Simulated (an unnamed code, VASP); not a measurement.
# HfB2 in VASP and in the unnamed code

```
CELL_PARAMETERS angstrom
3.13268 0.00000 0.00000
-1.56634 2.71298 0.00000
0.00000 0.00000 3.47921
ATOMIC_POSITIONS crystal
Hf 0.00000 0.00000 0.00000
B 0.33333 0.66667 0.50000
B 0.66667 0.33333 0.50000
```

Alike in both runs: task relaxation of cell and atoms; functional PBE; dispersion D3(BJ); k mesh 18 × 18 × 14; occupations gaussian, width 0.1 eV; no spin polarisation.

|  | VASP | unnamed code |
| --- | --- | --- |
| version | VASP 6.6.1 | unnamed code |
| potentials or method | VASP PAW PBE potentials, release 64 (Hf_pv, B) | scalar-relativistic, plane waves, PAW |
| plane-wave cutoff (eV) | 600 | 420 |
| valence electrons in the cell | 16 | 32 |

VASP gave:

- gap on the k mesh at the Fermi level, each at its own relaxed structure (eV): none
- relaxed volume (Å³/atom): 9.71
- relaxed length of the cell vector where the two differ most in proportion (Å): 3.120

Estimate the unnamed code's values.

gap on the k mesh at the Fermi level, each at its own relaxed structure (eV): none; relaxed volume (Å³/atom): 9.72; relaxed length of the cell vector where the two differ most in proportion (Å): 3.123.

A gap of «none» marks a metal or a gap that the smearing closes. VASP's potentials hold 16 valence electrons a cell and the unnamed code's 32, so a difference there can come from the potentials and not from the codes. The unnamed code's warnings: structure snapped to symmetry.

Neither program's run includes spin-orbit coupling.

Cost of the runs:

|  | VASP | unnamed code |
| --- | --- | --- |
| wall time | not given | 39 s |
| run on | 1 core | 1 thread |
| processor | AMD EPYC 7R13 (Zen 3) | Arm Neoverse V2 |
| launch command | `mpirun -np 1 vasp_std > vasp.out` | `dft run input.yaml --threads 1 --pin off --max-ram 2560MiB --backend cpu --events-out ev --progress --plain --runs-dir out` |

Each time is that of a single run on a host shared with other jobs, which can slow it. The unnamed code's time covers its whole relaxation, of 5 steps. The unnamed code was a development build. These times show the scale of the cost.
